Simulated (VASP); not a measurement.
The system is BaCaS2.

```
Ca Ba S
1.0
     2.13736    1.23401    7.04183
    -2.13736    1.23401    7.04183
     0.00000   -2.46801    7.04183
Ca Ba S
1 1 2
Direct
  0.00000 0.00000 0.00000
  0.50000 0.50000 0.50000
  0.25909 0.25909 0.25909
  0.74091 0.74091 0.74091
```

Base run:

```yaml
Program: VASP 6.6.1
Functional: r2SCAN
Potentials_or_basis: VASP PAW PBE potentials, release 64 (Ca_sv, Ba_sv, S)
Cutoff: 520 eV
k_mesh: 6 × 6 × 6
Occupations: gaussian, width 0.01 eV
Spin: no spin polarisation
```

Its results: band gap on the k mesh 2.43 eV (least direct gap 2.89 eV); pressure 0.5 GPa; largest force 0.057 eV/Å.

**Question.** The run is repeated on the same cell with these changes: functional from r2SCAN to PBE. What comes out?

**Answer.** Band gap on the k mesh 2.05 eV (least direct gap 2.50 eV); pressure 0.7 GPa; largest force 0.032 eV/Å.

Caveats: spin-orbit coupling is left out, which moves the levels of the heavy elements; the PAW data sets were made with another functional, which shifts forces and pressure a little (at least some runs).

A k mesh can miss the band edges.

Wall-clock times with 4 atoms in the input: PBE single point, 2.9 min; r2SCAN single point, 10 min. They ran on one MPI rank of Intel Xeon Platinum 8559C (Emerald Rapids). Launch command: `mpirun -np 1 vasp_std > vasp.out`. Each time covers all that its run computed. The hosts were shared, so the times are rough.
